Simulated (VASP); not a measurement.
CoHOs2:

```xyz
4
Lattice="3.1359 0.0000 0.0000 -1.5680 2.7158 0.0000 -1.5680 0.9053 4.8910" Properties=species:S:1:pos:R:3 pbc="T T T"
Co    0.0000    0.0000    0.0000
Os    0.0000    1.8105    1.0530
Os    0.0000    1.8105    3.8380
H     0.0000    1.8105    2.4455
```

Base run:

```yaml
Program: VASP 6.6.1
Functional: PBE
Potentials_or_basis: VASP PAW PBE potentials, release 64 (Co, Os, H)
Cutoff: 520 eV
k_mesh: 7 × 7 × 7
Occupations: fermi-dirac, width 0.1 eV
Spin: collinear spin
Starting_moments: "[0.0, 0.05, 0.0, 0.0] μB"
Hubbard_terms: Co d U = 2.34 eV, Os d U = 1.79 eV
```

Its results: net moment 0.00 μB per cell.

Task: The run is repeated on the same cell with these changes: spin from collinear spin to collinear spin, ferromagnetic start; moments at the start from [0.0, 0.05, 0.0, 0.0] to [3.0, 2.0, 2.0, 0.0]. What comes out?

Result: Net moment 2.96 μB per cell; site moments Co +1.05; Os +1.01; H +0.01 μB.

Caveats: the U is typed as a test and isn't derived for this compound.

Of two timed runs behind this (inputs of 4 atoms), the shorter needed 3.1 min of wall time and the longer 9.2 min, on one MPI rank of AMD EPYC 9R45 (Zen 5) or Intel Xeon 6975P-C (Granite Rapids). Among them: PBE+U single point, 3.1 min. The hosts were shared with other jobs, which can slow a run.
